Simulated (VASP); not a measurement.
# CsHS (I4/m) in VASP: molecular dynamics with PBE+D3(BJ)

Aim: the molecular dynamics of CsHS with PBE+D3(BJ).

All numbers are computed with VASP 6.6.1; they aren't measurements. Logs are shortened: lines on timing, memory, paths and dates and some standing lists are left out, and cuts for length are marked.

## Step 1: The cell of the first run

The structure is tetragonal, space group I4/m (No. 87). Conventional cell: a = 8.310 Å, b = 8.310 Å, c = 9.163 Å, α = 90.00°, β = 90.00°, γ = 90.00°. Within 4.2 Å of Cs (site symmetry -4) lie 4 H at 3.22 Å and 8 S at 3.69 to 3.76 Å and 4 Cs at 4.16 Å. Cs (site symmetry 4) has 4 H at 3.25 Å and 8 S at 3.68 to 3.78 Å and 5 Cs at 4.16 to 4.27 Å within 4.3 Å. Within 1.8 Å of H (site symmetry m) lie 1 S at 1.35 Å. S (site symmetry m) has 1 H at 1.35 Å within 1.8 Å.

## Step 2: Molecular dynamics, PBE+D3(BJ)

File INCAR:

```
SYSTEM = CsHS
PREC = Accurate ; ENCUT = 520
EDIFF = 1E-5 ; ISMEAR = -1
SIGMA = 0.05 ; LREAL = Auto
LASPH = .TRUE. ; NELM = 60
ALGO = Normal ; ISIF = 2
LWAVE = .FALSE. ; LCHARG = .TRUE.
GGA = PE ; IVDW = 12
NBANDS = 82 ; IBRION = 0
NSW = 40 ; POTIM = 0.75
TEBEG = 1800.0 ; TEEND = 1800.0
ISYM = 0 ; NELMIN = 4
RANDOM_SEED = 951358 0 0 ; MDALGO = 1
ANDERSEN_PROB = 0.0
```

File KPOINTS:

```
regular mesh
0
G
  1 1 1
  0 0 0
```

File POSCAR:

```
CsHS
1.0
    8.3099230000      0.0000000000      0.0000000000
    0.0000000000      8.3099230000      0.0000000000
    0.0000000000      0.0000000000      9.1628880000
Cs H S
8 8 8
Direct
    0.5000000000      0.0000000000      0.2500000000
    0.0000000000      0.0000000000      0.2672089000
    0.0000000000      0.0000000000      0.7327911000
    0.0000000000      0.5000000000      0.2500000000
    0.0000000000      0.5000000000      0.7500000000
    0.5000000000      0.5000000000      0.7672089000
    0.5000000000      0.5000000000      0.2327911000
    0.5000000000      0.0000000000      0.7500000000
    0.2418384000      0.0860789000      0.0000000000
    0.4139211000      0.7418384000      0.5000000000
    0.0860789000      0.7581616000      0.0000000000
    0.2581616000      0.4139211000      0.5000000000
    0.7418384000      0.5860789000      0.5000000000
    0.9139211000      0.2418384000      0.0000000000
    0.5860790000      0.2581616000      0.5000000000
    0.7581616000      0.9139211000      0.0000000000
    0.7513229000      0.2418013000      0.0000000000
    0.2418013000      0.2486771000      0.0000000000
    0.2581987000      0.2513229000      0.5000000000
    0.7486771000      0.2581987000      0.5000000000
    0.2513229000      0.7418013000      0.5000000000
    0.7418013000      0.7486771000      0.5000000000
    0.7581987000      0.7513229000      0.0000000000
    0.2486771000      0.7581987000      0.0000000000
```

Potentials or basis: VASP PAW PBE potentials, release 64 (Cs_sv, H, S).

Launch:

```bash
> cat potpaw_PBE.64/Cs_sv/POTCAR potpaw_PBE.64/H/POTCAR potpaw_PBE.64/S/POTCAR > POTCAR
> mpirun -np 1 vasp_gam > vasp.out
```

OUTCAR:

```text
SYSTEM = CsHS
   PREC = Accurate
   ENCUT = 520
   EDIFF = 1E-5
   ISMEAR = -1
   LREAL = Auto
   LASPH = .TRUE.
   NELM = 60
   ISIF = 2
   GGA = PE
   IVDW = 12
   IBRION = 0
   NSW = 40
   POTIM = 0.75
   TEBEG = 1800.0
   ISYM = 0
   NELMIN = 4
 IVDW          = 12

 ion  position               nearest neighbor table
   1  0.500  0.000  0.250-
   2  0.000  0.000  0.267-
   3  0.000  0.000  0.733-
   4  0.000  0.500  0.250-
   5  0.000  0.500  0.750-
   6  0.500  0.500  0.767-
   7  0.500  0.500  0.233-
   8  0.500  0.000  0.750-
   9  0.242  0.086  0.000-  18 1.35
  10  0.414  0.742  0.500-  21 1.35
  11  0.086  0.758  0.000-  24 1.35
  12  0.258  0.414  0.500-  19 1.35
  13  0.742  0.586  0.500-  22 1.35
  14  0.914  0.242  0.000-  17 1.35
[... 8 lines left out ...]
  23  0.758  0.751  0.000-  16 1.35
  24  0.249  0.758  0.000-  11 1.35

IMPORTANT INFORMATION: All symmetrisations will be switched off!
NOSYMM: (Re-)initialisation of all symmetry stuff for point group C_1.

----------------------------------------------------------------------------------------

                                     Primitive cell

  volume of cell :     632.7416

  direct lattice vectors                    reciprocal lattice vectors
     8.309923000  0.000000000  0.000000000     0.120338058  0.000000000  0.000000000
     0.000000000  8.309923000  0.000000000     0.000000000  0.120338058  0.000000000
     0.000000000  0.000000000  9.162888000     0.000000000  0.000000000  0.109135897

  length of vectors
     8.309923000  8.309923000  9.162888000     0.120338058  0.120338058  0.109135897

  position of ions in fractional coordinates (direct lattice)
     0.500000000  0.000000000  0.250000000
     0.000000000  0.000000000  0.267208900
     0.000000000  0.000000000  0.732791100
     0.000000000  0.500000000  0.250000000
     0.000000000  0.500000000  0.750000000
     0.500000000  0.500000000  0.767208900
[... 16 lines left out ...]
     0.758198700  0.751322900  0.000000000
     0.248677100  0.758198700  0.000000000

  ion indices of the primitive-cell ions
   primitive index   ion index
                 1           1
                 2           2
                 3           3
                 4           4
                 5           5
                 6           6
[... 16 lines left out ...]
                23          23
                24          24

----------------------------------------------------------------------------------------

 KPOINTS: regular mesh

Automatic generation of k-mesh.
 Grid dimensions read from file:
[... 43 lines left out ...]
   EDIFFG = 0.1E-03   stopping-criterion for IOM
   NSW    =     40    number of steps for IOM
   IBRION =      0    ionic relax: 0-MD 1-quasi-New 2-CG
   NFREE  =      0    steps in history (QN), initial steepest desc. (CG)
   ISIF   =      2    stress and relaxation
   ISYM   =      0    0-nonsym 1-usesym 2-fastsym
   POTIM  = 0.7500    time-step for ionic-motion
   TEBEG  = 1800.0;   TEEND  =1800.0 temperature during run
   PSTRESS=    0.0 pullay stress
   NELECT =     128.0000    total number of electrons
   NUPDOWN=      -1.0000    fix difference up-down
   EMIN   =  10.00;   EMAX   =-10.00  energy-range for DOS
   EFERMI =   0.00;   METHOD = LEGACY
   ISMEAR =    -1;   SIGMA  =   0.05  broadening in eV -4-tet -1-fermi 0-gaus
   EFERMI_NEDOS =   21; number of points for ismear=-14 and -15
   IALGO  =     38    algorithm
   IMIX   =      4    mixing-type and parameters
     AMIX     =   0.40;   BMIX     =  1.00
     AMIX_MAG =   1.60;   BMIX_MAG =  1.00
  volume/ion in A,a.u.               =      26.36       177.91
  Fermi-wavevector in a.u.,A,eV,Ry     =   0.961028  1.816080 12.565998  0.923575
  Thomas-Fermi vector in A             =   2.090364
   LORBIT       =      0    0 simple, 1 ext, 2 COOP (PROOUT), +10 PAW based schemes
   GGA     = PE    functional components
   LHFCALC =     F    Hartree Fock is set to
   AEXX    =    0.0000 exact exchange contribution
   IVDW    =    12    specifies the selected vdW correction
   LEPSILON=     F    determine dielectric tensor
   LRPA    =     F    only Hartree local field effects (RPA)
 molecular dynamics for ions
 non-spin polarized calculation
  energy-cutoff  :      520.00
  volume of cell :      632.74
 maximum number of plane-waves:      8528
 NGX is ok and might be reduce to    64
   NGX = 31   NGY = 31   NGZ = 35

--------------------------------------- Ionic step        1  -------------------------------------------

 number of electron     128.0000006 magnetization

 Free energy of the ion-electron system (eV)
  ---------------------------------------------------
  ext. energy  EPLUGINS =         0.00000000
  ---------------------------------------------------
  free energy    TOTEN  =       -83.93267807 eV

  energy without entropy =      -83.93267807  energy(sigma->0) =      -83.93267807

------------------------ aborting loop because EDIFF is reached ----------------------------------------

 Edisp (eV)   -3.97341

 E8    (eV) :    -1.9088
[... 197 lines left out ...]
  ENERGY OF THE ELECTRON-ION-THERMOSTAT SYSTEM (eV)
  ---------------------------------------------------
% ion-electron   TOTEN  =       -87.832869  see above
  kinetic energy EKIN   =         5.279395
  kin. lattice  EKIN_LAT=         0.000000  (temperature 1775.78 K)
  nose potential ES     =         0.000000
  nose kinetic   EPS    =         0.000000
  ---------------------------------------------------
  total energy   ETOTAL =       -82.553474 eV

[... ionic steps 4 to 37 ...]

--------------------------------------- Ionic step       38  -------------------------------------------

 number of electron     127.9999998 magnetization

------------------------ aborting loop because EDIFF is reached ----------------------------------------
[... 139 lines left out ...]
--------------------------------------- Ionic step       40  -------------------------------------------

 number of electron     127.9999994 magnetization

 Free energy of the ion-electron system (eV)
  ---------------------------------------------------
  ext. energy  EPLUGINS =         0.00000000
  ---------------------------------------------------
  free energy    TOTEN  =       -82.56203521 eV

  energy without entropy =      -82.56203521  energy(sigma->0) =      -82.56203521

 E-fermi :   2.3170     XC(G=0):  -8.0335

 val. band max:        1.0295172667   @ k =   0.0000   0.0000   0.0000
 cond. band min:       3.8609556453   @ k =   0.0000   0.0000   0.0000
 fundamental gap:      2.8314383786
 Fermi energy:         2.3170017714

 k-point     1 :       0.0000    0.0000    0.0000
  band No.  band energies     occupation
      1     -20.3258      2.00000
      2     -20.2137      2.00000
      3     -20.1377      2.00000
      4     -20.0169      2.00000
      5     -19.8856      2.00000
      6     -19.8331      2.00000
[... 68 lines left out ...]
     75       5.5871      0.00000
     76       5.6469      0.00000
 [bands above 76 left out]

------------------------ aborting loop because EDIFF is reached ----------------------------------------

 Edisp (eV)   -3.96977

 E8    (eV) :    -1.9074
[... 53 lines left out ...]
  ENERGY OF THE ELECTRON-ION-THERMOSTAT SYSTEM (eV)
  ---------------------------------------------------
% ion-electron   TOTEN  =       -86.531803  see above
  kinetic energy EKIN   =         3.980379
  kin. lattice  EKIN_LAT=         0.000000  (temperature 1338.84 K)
  nose potential ES     =         0.000000
  nose kinetic   EPS    =         0.000000
  ---------------------------------------------------
  total energy   ETOTAL =       -82.551425 eV
```

Wall time 21 min (1 thread of Intel Xeon Platinum 8259CL at 2.50GHz (Skylake/Cascade Lake), shared host); peak memory 0.72 GiB.

Results:

| Item | Value |
| --- | --- |
| Dispersion energy per atom | -0.165 eV |

Step by step:
```csv
step,potential energy change (eV),largest force (eV/Å),pressure (GPa),volume (Å³),temperature (K)
1,0.0000,0.1282,0.69,632.74,1800
2,0.0193,0.5008,0.73,632.74,1794
3,0.0732,1.0417,0.76,632.74,1776
4,0.1446,1.4270,0.75,632.74,1752
5,0.2117,1.5533,0.71,632.74,1730
6,0.2618,1.3756,0.64,632.74,1713
7,0.2983,1.3463,0.56,632.74,1700
8,0.3341,1.4801,0.48,632.74,1688
9,0.3803,1.5347,0.42,632.74,1673
10,0.4391,1.4996,0.42,632.74,1653
11,0.5054,1.3666,0.45,632.74,1631
12,0.5712,1.3632,0.54,632.74,1609
13,0.6293,1.4809,0.65,632.74,1590
14,0.6752,1.4676,0.79,632.74,1574
15,0.7077,1.3183,0.93,632.74,1563
16,0.7305,1.0266,1.06,632.74,1555
17,0.7521,0.7820,1.18,632.74,1548
18,0.7851,0.7948,1.26,632.74,1537
19,0.8390,0.7959,1.31,632.74,1518
20,0.9122,1.3987,1.33,632.74,1494
21,0.9881,1.8167,1.31,632.74,1469
22,1.0448,1.9225,1.24,632.74,1450
23,1.0724,1.6844,1.14,632.74,1441
24,1.0796,1.2867,1.02,632.74,1438
25,1.0841,1.4263,0.91,632.74,1436
26,1.0993,1.4642,0.85,632.74,1431
27,1.1273,1.4046,0.83,632.74,1422
28,1.1623,1.2515,0.86,632.74,1410
29,1.1950,1.4193,0.94,632.74,1399
30,1.2171,1.4999,1.05,632.74,1392
31,1.2238,1.4325,1.17,632.74,1390
32,1.2158,1.2145,1.29,632.74,1392
33,1.2016,1.0335,1.39,632.74,1397
34,1.1953,1.0567,1.47,632.74,1399
35,1.2110,0.9919,1.53,632.74,1393
36,1.2529,1.1999,1.56,632.74,1379
37,1.3091,1.7339,1.55,632.74,1361
38,1.3569,2.0113,1.50,632.74,1345
39,1.3784,1.9420,1.41,632.74,1338
40,1.3743,1.5516,1.29,632.74,1339
```

Caveat: the k points lie up to 0.76 Å⁻¹ apart; spin-orbit coupling is left out, which moves the levels of the heavy elements.
